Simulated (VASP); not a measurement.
## ZnS: elastic constants with PBEsol

Crystal: ZnS.

```
Zn S
1.0
     0.00000    2.55681    2.55681
     2.55681    0.00000    2.55681
     2.55681    2.55681    0.00000
Zn S
1 1
Direct
  0.75000 0.75000 0.75000
  0.00000 0.00000 0.00000
```

- Program: VASP 6.6.1
- Task: elastic constants
- Functional: PBEsol
- Potentials or basis: VASP PAW PBE potentials, release 64 (Zn, S)
- Cutoff: 600 eV
- k mesh: 8 × 8 × 8
- Occupations: gaussian, width 0.01 eV
- Spin: no spin polarisation
- Dipole correction: no
- Ions in elastic constants: relaxed
- Further INCAR settings: ALGO = Normal; EDIFF = 1e-08; IBRION = 6; POTIM = 0.015; NSW = 1; ISIF = 3

```
Elastic constants C11, C12, C44                         : 163, 131, 44 GPa
Voigt bulk modulus                                      : 142 GPa
Highest phonon frequency at Γ, LO-TO splitting left out : 352 cm⁻¹
```

Phonon frequencies in cm⁻¹ (negative: imaginary):
```tsv
q point	frequencies
(0.000, 0.000, 0.000)	0 0 0 352 352 352
```

Elastic tensor in Voigt notation (GPa, in the Cartesian axes of the cell as first typed):
```
163 131 131   0   0   0
131 163 131   0   0   0
131 131 163   0   0   0
  0   0   0  44   0   0
  0   0   0   0  44   0
  0   0   0   0   0  44
```

Clamped-ion elastic tensor (GPa):
```
163 131 131   0   0   0
131 163 131   0   0   0
131 131 163   0   0   0
  0   0   0 120   0   0
  0   0   0   0 120   0
  0   0   0   0   0 120
```

Run time: 6.9 min on 1 thread of AMD EPYC 9R45 96-Core Processor (Zen 5), on a shared host, peak memory 0.26 GiB.

On the elastic constants: the cell is under a pressure of 15.3 GPa, the mean of the first three numbers on the first "in kB" line of OUTCAR. By the convention of its IBRION = 6 tables, VASP leaves the pressure out of the nine constants of the upper-left block (C11, C12, …, C33). The slopes of stress against strain, which give the moduli and decide stability, include it. So 15.3 GPa was added to those nine, and the others, such as C44, are unchanged. That makes C11 163 GPa in place of 148, and the Voigt bulk modulus 142 GPa in place of 127.

Caveat: the cell is under stress, which shifts elastic constants; the PAW data sets were made with another functional, which shifts forces and pressure a little.
